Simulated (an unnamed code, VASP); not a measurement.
# AgAu in VASP and in the unnamed code

Contents of INCAR:

```
  PREC = Accurate
  ENCUT = 520
  EDIFF = 1E-7
  ISMEAR = -1
  SIGMA = 0.05
  LREAL = F
  LASPH = T
  NELM = 100
  ALGO = Normal
  ISIF = 2
  LWAVE = F
  LCHARG = T
  LELF = T
  LVHAR = T
  NBANDS = 18
```

KPOINTS

```
regular mesh
0
Gamma
  14 14 14
```

Contents of POSCAR:

```
AgAu
1.0
    1.4575878671      0.8415387474      4.7306410783
   -1.4575878671      0.8415387474      4.7306410783
    0.0000000000     -1.6830774949      4.7306410783
Ag Au
1 1
Direct
    0.0000000000      0.0000000000      0.0000000000
    0.5000000000      0.5000000000      0.5000000000
```

Input for the unnamed code:

```yaml
crystal:
  lattice:
    - [1.4575878671, 0.8415387474, 4.7306410783]
    - [-1.4575878671, 0.8415387474, 4.7306410783]
    - [0.0, -1.6830774949, 4.7306410783]
  atoms:
    - { symbol: Ag, position: [0.0, 0.0, 0.0] }
    - { symbol: Au, position: [0.5, 0.5, 0.5] }
kpoints:
  mp_grid: { grid: [14, 14, 14] }
  band_path:
    path:
      - [0.0, 0.0, 0.0]
      - [0.5, 0.5, 0.5]
      - [0.8122365143, 0.1877634857, 0.5]
      - [0.5, -0.1877634857, 0.1877634857]
      - [0.5, 0.0, 0.0]
      - [0.0, 0.0, 0.0]
      - [0.3438817429, -0.3438817429, 0.0]
      - [0.6561182571, 0.0, 0.3438817429]
      - [0.5, 0.0, 0.5]
    npoints: 14
scf:
  occupations: { method: fermi_dirac, width: 0.05 }
hamiltonian:
  xc: lda
  pseudopotentials: { kind: all_electron, lapw: { basis_error: 0.001 } }
output:
  forces: true
  stress: true
  eigenvalues: true
  populations: true
```

Alike in both runs: task single point; functional LDA; k mesh 14 × 14 × 14; occupations fermi-dirac, width 0.05 eV; no spin polarisation.

```csv
,VASP,unnamed code
version,VASP 6.6.1,unnamed code
potentials or method,"VASP PAW LDA potentials, release 64 (Ag, Au), cutoff 520 eV","all-electron LAPW, scalar-relativistic"
```

```tsv
	VASP	unnamed code	unnamed code less VASP
pressure (GPa)	-8.9	-9.2	-0.26
traceless stress, the component that is largest in VASP (GPa)	-0.22	-0.19	+0.021
```

LDA's correlation is that of Perdew and Zunger in VASP and of Perdew and Wang (1992) in the unnamed code. The unnamed code ran all-electron here, and VASP with PAW potentials.

Neither program's run includes spin-orbit coupling.

Run times:

- unnamed code: 58 s of wall time on 1 thread of an Intel Xeon 6975P-C (Granite Rapids), started by `dft run input.yaml --threads 1 --pin off --max-ram 2048MiB --backend cpu --events-out ev --progress --plain --runs-dir out`.

Each run was timed once on a host shared with other jobs, which can slow it. A time includes anything else that the run computed. The unnamed code was a development build.
